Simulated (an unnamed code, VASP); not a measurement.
# Two plane-wave programs on ZnS

INCAR

```
SYSTEM = ZnS
ALGO = Normal
DIPOL = 0.5 0.5 0.408
EDIFF = 1E-6
ENCUT = 400
GGA = PE
GGA_COMPAT = .FALSE.
IDIPOL = 3
ISIF = 2
ISMEAR = 0
IVDW = 12
LASPH = .TRUE.
LCHARG = .FALSE.
LDIPOL = .TRUE.
LREAL = .FALSE.
LWAVE = .FALSE.
NBANDS = 86
NELM = 120
NELMDL = -8
PREC = Accurate
SIGMA = 0.05
```

Contents of KPOINTS:

```
k-points
0
G
  2 3 1
  0 0 0
```

Contents of POSCAR:

```
ZnS
1.0
    7.5878855819      0.0000000000      0.0000000000
    0.0000000000      6.2354893696      0.0000000000
    0.0000000000      0.0000000000     24.9662677833
Zn S
8 8
Direct
    0.5000000000      0.9943873708      0.3204323558
    0.0000000000      0.9943873708      0.3204323558
    0.7500000000      0.4943873708      0.3643002240
    0.2500000000      0.4943873708      0.3643002240
    0.7481246921      0.9868673286      0.4558243771
    0.2507993169      0.9900040025      0.4543579708
    0.0010353099      0.4535414077      0.4909015449
    0.5014421432      0.4385255531      0.4765775566
    0.5000000000      0.6206126292      0.3204323558
    0.0000000000      0.6206126292      0.3204323558
    0.7500000000      0.1206126292      0.3643002240
    0.2500000000      0.1206126292      0.3643002240
    0.7528987602      0.6108674836      0.4546480259
    0.2494517026      0.6121898189      0.4547725182
    0.0001520480      0.0942738051      0.4998558168
    0.4984991409      0.0964919063      0.5015516967
```

Input for the unnamed code:

```yaml
crystal:
  lattice:
    - [7.5878855819, 0.0, 0.0]
    - [0.0, 6.2354893696, 0.0]
    - [0.0, 0.0, 24.9662677833]
  atoms:
    - { symbol: Zn, position: [0.5, 0.9943873708, 0.3204323558] }
    - { symbol: Zn, position: [0.0, 0.9943873708, 0.3204323558] }
    - { symbol: S, position: [0.5, 0.6206126292, 0.3204323558] }
    - { symbol: S, position: [0.0, 0.6206126292, 0.3204323558] }
    - { symbol: Zn, position: [0.75, 0.4943873708, 0.364300224] }
    - { symbol: Zn, position: [0.25, 0.4943873708, 0.364300224] }
    - { symbol: S, position: [0.75, 0.1206126292, 0.364300224] }
    - { symbol: S, position: [0.25, 0.1206126292, 0.364300224] }
    - { symbol: Zn, position: [0.7481246921, 0.9868673286, 0.4558243771] }
    - { symbol: Zn, position: [0.2507993169, 0.9900040025, 0.4543579708] }
    - { symbol: S, position: [0.7528987602, 0.6108674836, 0.4546480259] }
    - { symbol: S, position: [0.2494517026, 0.6121898189, 0.4547725182] }
    - { symbol: Zn, position: [0.0010353099, 0.4535414077, 0.4909015449] }
    - { symbol: Zn, position: [0.5014421432, 0.4385255531, 0.4765775566] }
    - { symbol: S, position: [0.000152048, 0.0942738051, 0.4998558168] }
    - { symbol: S, position: [0.4984991409, 0.0964919063, 0.5015516967] }
basis:
  ecutwfc: 420
kpoints:
  mp_grid: { grid: [2, 3, 1] }
hamiltonian:
  xc: pbe
  dispersion: d3bj
scf:
  occupations: { method: gaussian, width: 0.05 }
output:
  forces: true
  eigenvalues: true
  write_density: true
  volumetric_format: npy
efield:
  axis: 3
  dipole_correction: true
  ramp_width: 0.04
```

Alike in both runs: task single point; functional PBE; dispersion D3(BJ); k mesh 2 × 3 × 1; occupations gaussian, width 0.05 eV; no spin polarisation.

|  | VASP | unnamed code |
| --- | --- | --- |
| version | VASP 6.6.1 | unnamed code |
| potentials or method | VASP PAW PBE potentials, release 64 (Zn, S) | scalar-relativistic, plane waves, PAW |
| plane-wave cutoff (eV) | 400 | 420 |
| valence electrons in the cell | 144 | 144 |

|  | VASP | unnamed code | unnamed code less VASP |
| --- | --- | --- | --- |
| gap on the k mesh at the Fermi level (eV) | 1.61 | 1.61 | +0.009 |
| least direct gap on the mesh (eV) | 1.61 | 1.61 | +0.009 |
| rms of the force components (eV/Å) | 0.402 | 0.402 | -0.0004 |

How long it took:

|  | unnamed code | VASP |
| --- | --- | --- |
| wall time | 16 s | not given |
| run on | 4 threads | 1 core |
| processor | Arm Neoverse V2 | virtual AMD Turin |
| launch command | `dft run input.yaml --threads 4 --pin off --max-ram 10240MiB --backend cpu --events-out ev --progress --plain --runs-dir out` | `mpirun -np 1 vasp_std > vasp.out` |

Each run was timed once on a host shared with other jobs, which can slow it. A time includes anything else that the run computed. The unnamed code was a development build.
